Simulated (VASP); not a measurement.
Runs of VASP 6.6.1 on ZnGa3. It takes space group Pm-3m (No. 221, cubic). Conventional cell: a = 4.071 Å, b = 4.071 Å, c = 4.071 Å, α = 90.00°, β = 90.00°, γ = 90.00°. Zn (site symmetry m-3m) has 12 Ga at 2.88 Å within 3.8 Å. Ga (site symmetry 4/mmm) has 4 Zn at 2.88 Å and 8 Ga at 2.88 Å within 3.8 Å. 

```tsv
k mesh	gap on the mesh (eV)	pressure (GPa)
2 × 2 × 2	none	5.2
5 × 5 × 5	none	-2.6
4 × 4 × 4	none	(a)
7 × 7 × 7	none	-2.7
```

Alike in all rows: task single point; level LDA; potentials or basis VASP PAW LDA potentials, release 64 (Zn, Ga_d); no spin polarisation; cell as given; cutoff (eV) 500; smearing fermi-dirac 0.1 eV.

Fill in the values left out.

(a) -0.8.

Caveats: some runs use coarse meshes.

A k mesh can miss the band edges, and the runs leave out spin-orbit coupling on Ga.

A gap of «none» marks levels without a gap at the run's occupations.

Time and hardware: 4 timed runs behind this (LDA single point; inputs of 4 atoms) took 11 to 20 s of wall time each, on one MPI rank of AMD EPYC (Zen 3) or Intel Xeon 8481C. Launch command: `mpirun -np 1 vasp_std > vasp.out`. The hosts were shared, so the times are rough.
